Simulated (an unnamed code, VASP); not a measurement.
# Two plane-wave programs on Al3Cu

Contents of INCAR:

```
SYSTEM = Al3Cu
PREC = Accurate
ENCUT = 520
EDIFF = 1E-7
ISMEAR = 0
SIGMA = 0.15
LREAL = .False.
LASPH = .True.
NELM = 60
ALGO = Fast
ISIF = 2
LWAVE = .False.
LCHARG = .False.
GGA = CA
NBANDS = 18
```

The input KPOINTS:

```
regular mesh
0
Gamma
  12 12 12
  0 0 0
```

POSCAR

```
Al3Cu
1.0
    4.2024522770      0.0000000000      0.0000000000
    0.0000000000      4.2024522770      0.0000000000
    0.0000000000      0.0000000000      3.5031642181
Al Cu
3 1
Direct
    0.0000000000      0.5000000000      0.5000000000
    0.5000000000      0.0000000000      0.5000000000
    0.5000000000      0.5000000000      0.0000000000
    0.0000000000      0.0000000000      0.0000000000
```

Input for the unnamed code:

```yaml
crystal:
  lattice:
    - [4.202452277, 0.0, 0.0]
    - [0.0, 4.202452277, 0.0]
    - [0.0, 0.0, 3.5031642181]
  atoms:
    - { symbol: Al, position: [0.0, 0.5, 0.5] }
    - { symbol: Al, position: [0.5, 0.0, 0.5] }
    - { symbol: Al, position: [0.5, 0.5, 0.0] }
    - { symbol: Cu, position: [0.0, 0.0, 0.0] }
basis:
  ecutwfc: 520.0
kpoints:
  mp_grid: { grid: [12, 12, 12] }
hamiltonian:
  xc: lda
  pseudopotentials: { kind: paw, paw: { folder: soft_1 } }
scf:
  occupations: { method: gaussian, width: 0.15 }
output:
  forces: true
  stress: true
  eigenvalues: true
```

Alike in both runs: task single point; functional LDA; k mesh 12 × 12 × 12; occupations gaussian, width 0.15 eV; no spin polarisation.

```csv
,VASP,unnamed code
version,VASP 6.6.1,unnamed code
potentials or method,"VASP PAW LDA potentials, release 64 (Al, Cu), cutoff 520 eV","scalar-relativistic, plane waves, PAW"
valence electrons in the cell,20,28
```

|  | VASP | unnamed code | unnamed code less VASP |
| --- | --- | --- | --- |
| gap on the k mesh at the Fermi level (eV) | none | none | - |
| pressure (GPa) | -5.7 | -5.9 | -0.20 |
| traceless stress, the component that is largest in VASP (GPa) | 4.14 | 4.16 | +0.017 |

LDA's correlation is that of Perdew and Zunger in VASP and of Perdew and Wang (1992) in the unnamed code. A gap of «none» marks a metal or a gap that the smearing closes. VASP's potentials hold 20 valence electrons a cell and the unnamed code's 28, so a difference there can come from the potentials and not from the codes.

How long it took:

- unnamed code: 21 s of wall time on 2 threads of an Arm Neoverse N1, started by `dft run input.yaml --threads 2 --pin off --max-ram 4096MiB --backend cpu --events-out ev --progress --plain --runs-dir out`.

Each run was timed once on a host shared with other jobs, which can slow it. A time includes anything else that the run computed. The unnamed code was a development build.
